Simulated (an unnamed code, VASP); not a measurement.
**One calculation of PtSe2, two programs**

```
Pt Se
1.0
     3.72865    0.00000    0.00000
    -1.86433    3.22911    0.00000
     0.00000    0.00000    5.32993
Pt Se
1 2
Direct
  0.00000 0.00000 0.00000
  0.33333 0.66667 0.24398
  0.66667 0.33333 0.75602
```

Change from the starting cell: uniaxial_z strain +1.0%.

Alike in both runs: task single point; functional r2SCAN; k mesh 12 × 12 × 6; occupations fermi-dirac, width 0.02 eV; no spin polarisation.

|  | VASP | unnamed code |
| --- | --- | --- |
| version | VASP 6.6.1 | unnamed code |
| potentials or method | VASP PAW PBE potentials, release 64 (Pt, Se) | plane waves, PAW |
| plane-wave cutoff (eV) | 550 | 500 |
| valence electrons in the cell | 22 | 50 |

|  | VASP | unnamed code | unnamed code less VASP |
| --- | --- | --- | --- |
| pressure (GPa) | 1.2 | 1.1 | -0.08 |
| traceless stress, the component that is largest in VASP (GPa) | 0.04 | 0.09 | +0.046 |
| rms of the force components (eV/Å) | 0.008 | 0.014 | +0.0059 |

VASP's potentials were made for PBE, not for r2SCAN. Atom by atom the forces differ by 0.006 eV/Å (rms over components). The functional is the same, so the differences come from potentials, cutoffs and numerics. VASP's potentials hold 22 valence electrons a cell and the unnamed code's 50, so a difference there can come from the potentials and not from the codes.

Neither program's run includes spin-orbit coupling.

How long it took:

- unnamed code: 7.3 s of wall time on 2 threads of an AMD EPYC 7R13 (Zen 3), started by `dft run input.yaml --threads 2 --pin off --max-ram 29491MiB --backend cpu --events-out ev --progress --plain --runs-dir out`.

Each run was timed once on a host shared with other jobs, which can slow it. A time includes anything else that the run computed. The unnamed code was a development build.
